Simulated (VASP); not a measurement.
Wanted: the native input for a VASP 6.6.1 run.

- Task: single point
- Functional: PBE
- Potentials or basis: VASP PAW PBE potentials, release 64 (Te, Hg)
- Cutoff: 500 eV
- k mesh: 6 × 6 × 6
- Occupations: fermi-dirac, width 0.02 eV
- Spin: no spin polarisation
- Dipole correction: no
- Further INCAR settings: ALGO = Normal; EDIFF = 1e-06; NBANDS = 16

The structure of HgTe lies in POSCAR:

```
HgTe
1.0
    0.0000000000      3.2200000000      3.2200000000
    3.2200000000      0.0000000000      3.2200000000
    3.2200000000      3.2200000000      0.0000000000
Te Hg
1 1
Direct
    0.7500000000      0.7500000000      0.7500000000
    0.0000000000      0.0000000000      0.0000000000
```

The input as run:

INCAR

```
SYSTEM = HgTe
PREC = Accurate
ENCUT = 500
EDIFF = 1E-6
ISMEAR = -1
SIGMA = 0.02
LREAL = .False.
LASPH = .True.
NELM = 120
ALGO = Normal
ISIF = 2
LWAVE = .False.
LCHARG = .True.
GGA = PE
LELF = .True.
LVHAR = .True.
NBANDS = 16
GGA_COMPAT = .False.
```

KPOINTS

```
Automatic mesh
0
Gamma
  6 6 6
  0 0 0
```

Potentials or basis: VASP PAW PBE potentials, release 64 (Te, Hg).

Run with:

```bash
$ cat potpaw_PBE.64/Te/POTCAR potpaw_PBE.64/Hg/POTCAR > POTCAR
$ mpirun -np 1 vasp_std > vasp.out
```

It gave:

```yaml
Pressure: 4.4 GPa
Band_gap_on_the_k_mesh: zero (filled and empty bands touch)
```

Caveat: the cell stands under pressure; semilocal functionals underestimate gaps, and a narrow one can read as zero; spin-orbit coupling is left out, which moves the levels of the heavy elements.

It took 18 s on 1 thread of Intel Xeon 8481C, on a shared host, peak memory 0.2 GiB.
